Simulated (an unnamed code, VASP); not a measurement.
One calculation of W, two programs

```
CELL_PARAMETERS angstrom
-1.58516 1.58516 1.58516
1.58516 -1.58516 1.58516
1.58516 1.58516 -1.58516
ATOMIC_POSITIONS crystal
W 0.00000 0.00000 0.00000
```

Alike in both runs: task relaxation of cell and atoms; functional PBE; k mesh 18 × 18 × 18; occupations gaussian, width 0.1 eV; no spin polarisation.

|  | VASP | unnamed code |
| --- | --- | --- |
| version | VASP 6.6.1 | unnamed code |
| potentials or method | VASP PAW PBE potentials, release 64 (W_sv) | scalar-relativistic, plane waves, PAW |
| plane-wave cutoff (eV) | 600 | 420 |
| valence electrons in the cell | 14 | 14 |

```csv
,VASP,unnamed code,unnamed code less VASP
"gap on the k mesh at the Fermi level, each at its own relaxed structure (eV)",none,none,-
relaxed volume (Å³/atom),16.16,16.13,-0.029
relaxed length of the cell vector where the two differ most in proportion (Å),2.759,2.757,-0.0016
```

A gap of «none» marks a metal or a gap that the smearing closes.

Neither program's run includes spin-orbit coupling.

How long it took:

- unnamed code: 3.2 s of wall time on 4 threads of an Arm Neoverse V1, started by `dft run input.yaml --threads 4 --pin off --max-ram 8192MiB --backend cpu --events-out ev --progress --plain --runs-dir out`.

Each run was timed once on a shared host, so it is rough. The unnamed code's time covers its whole relaxation, of 5 steps. The unnamed code was a development build.
